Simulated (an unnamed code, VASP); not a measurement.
**One calculation of ScInTeSe, two programs**

The input INCAR:

```
SYSTEM = ScInTeSe
PREC = Accurate ; ENCUT = 600
EDIFF = 1E-7 ; ISMEAR = 0
SIGMA = 0.1 ; LREAL = .False.
LASPH = .True. ; NELM = 100
ALGO = Normal ; ISIF = 3
LWAVE = .False. ; LCHARG = .False.
GGA = PE ; IBRION = 2
NSW = 100 ; EDIFFG = -0.01
```

Contents of KPOINTS:

```
regular mesh
0
Gamma
  12 12 2
  0 0 0
```

Contents of POSCAR:

```
ScInTeSe
1.0
    4.1352414436      0.0000000000      0.0000000000
   -2.0676207218      3.5812241410      0.0000000000
    0.0000000000      0.0000000000     15.5497456885
Sc In Te Se
2 2 2 2
Direct
    0.0000000000      0.0000000000      0.4982465950
    0.0000000000      0.0000000000      0.9982465950
    0.6666666667      0.3333333333      0.2606213120
    0.3333333333      0.6666666667      0.7606213120
    0.6666666667      0.3333333333      0.6081831600
    0.3333333333      0.6666666667      0.1081831600
    0.3333333333      0.6666666667      0.4109489330
    0.6666666667      0.3333333333      0.9109489330
```

Input for the unnamed code:

```yaml
crystal:
  lattice:
    - [4.1352414436, 0.0, 0.0]
    - [-2.0676207218, 3.581224141, 0.0]
    - [0.0, 0.0, 15.5497456885]
  atoms:
    - { symbol: Sc, position: [0.0, 0.0, 0.498246595] }
    - { symbol: Sc, position: [0.0, 0.0, 0.998246595] }
    - { symbol: In, position: [0.6666666667, 0.3333333333, 0.260621312] }
    - { symbol: In, position: [0.3333333333, 0.6666666667, 0.760621312] }
    - { symbol: Te, position: [0.6666666667, 0.3333333333, 0.60818316] }
    - { symbol: Te, position: [0.3333333333, 0.6666666667, 0.10818316] }
    - { symbol: Se, position: [0.3333333333, 0.6666666667, 0.410948933] }
    - { symbol: Se, position: [0.6666666667, 0.3333333333, 0.910948933] }
basis:
  ecutwfc: 420
kpoints:
  mp_grid: { grid: [12, 12, 2] }
hamiltonian:
  xc: pbe
scf:
  occupations: { method: gaussian, width: 0.1 }
output:
  forces: true
  stress: true
  eigenvalues: true
relax:
  adjacent_minimum: "off"
  f_tol: 0.01
  max_steps: 80
  cell: { stress_tol: 0.05 }
```

Alike in both runs: task relaxation of cell and atoms; functional PBE; k mesh 12 × 12 × 2; occupations gaussian, width 0.1 eV; no spin polarisation.

|  | VASP | unnamed code |
| --- | --- | --- |
| version | VASP 6.6.1 | unnamed code |
| potentials or method | VASP PAW PBE potentials, release 64 (Sc_sv, In_d, Te, Se) | scalar-relativistic, plane waves, PAW |
| plane-wave cutoff (eV) | 600 | 420 |
| valence electrons in the cell | 72 | 112 |

```tsv
	VASP	unnamed code	unnamed code less VASP
relaxed volume (Å³/atom)	28.50	28.43	-0.072
relaxed length of the cell vector where the two differ most in proportion (Å)	4.068	4.064	-0.0039
```

VASP's potentials hold 72 valence electrons a cell and the unnamed code's 112, so a difference there can come from the potentials and not from the codes.

Neither program's run includes spin-orbit coupling.

Time and hardware:

|  | unnamed code | VASP |
| --- | --- | --- |
| wall time | 5.2 min | not given |
| run on | 1 thread | 1 core |
| processor | Intel Xeon at 2.7 GHz | Intel Xeon 6975P-C (Granite Rapids) |
| launch command | `dft run input.yaml --threads 1 --pin off --max-ram 2560MiB --backend cpu --events-out ev --progress --plain --runs-dir out` | `mpirun -np 1 vasp_std > vasp.out` |

Each time is that of a single run on a shared host, so it is rough. The unnamed code's time covers its whole relaxation, of 6 steps. The unnamed code was a development build.
